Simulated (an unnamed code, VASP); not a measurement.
# Cu in VASP and in the unnamed code

```
Cu
1.0
     2.52044    0.00000    0.00000
    -1.26022    2.18276    0.00000
     0.00000    0.00000    4.11611
Cu
2
Direct
  0.33333 0.66667 0.25000
  0.66667 0.33333 0.75000
```

Alike in both runs: task single point; functional PBEsol; k mesh 24 × 24 × 12; occupations gaussian, width 0.15 eV; no spin polarisation.

|  | VASP | unnamed code |
| --- | --- | --- |
| version | VASP 6.6.1 | unnamed code |
| potentials or method | VASP PAW PBE potentials, release 64 (Cu_sv_GW) | scalar-relativistic, plane waves, PAW |
| plane-wave cutoff (eV) | 820 | 520 |
| valence electrons in the cell | 38 | 38 |

|  | VASP | unnamed code | unnamed code less VASP |
| --- | --- | --- | --- |
| gap on the k mesh at the Fermi level (eV) | none | none | - |
| pressure (GPa) | -1.7 | 0.0 | +1.68 |
| traceless stress, the component that is largest in VASP (GPa) | 0.51 | 0.51 | +0.001 |

VASP's potentials were made for PBE, not for PBEsol. A gap of «none» marks a metal or a gap that the smearing closes. The functional is the same, so the differences come from potentials, cutoffs and numerics.

How long it took:

|  | VASP | unnamed code |
| --- | --- | --- |
| wall time | not given | 22 s |
| run on | 1 core | 1 thread |
| processor | Intel Xeon Platinum 8259CL (Skylake/Cascade Lake) | Arm Neoverse N1 |
| launch command | `mpirun -np 1 vasp_std > vasp.out` | `dft run input.yaml --threads 1 --pin off --max-ram 2048MiB --backend cpu --events-out ev --progress --plain --runs-dir out` |

Each run was timed once on a host shared with other jobs, which can slow it. A time includes anything else that the run computed. The unnamed code was a development build. These times show the scale of the cost.
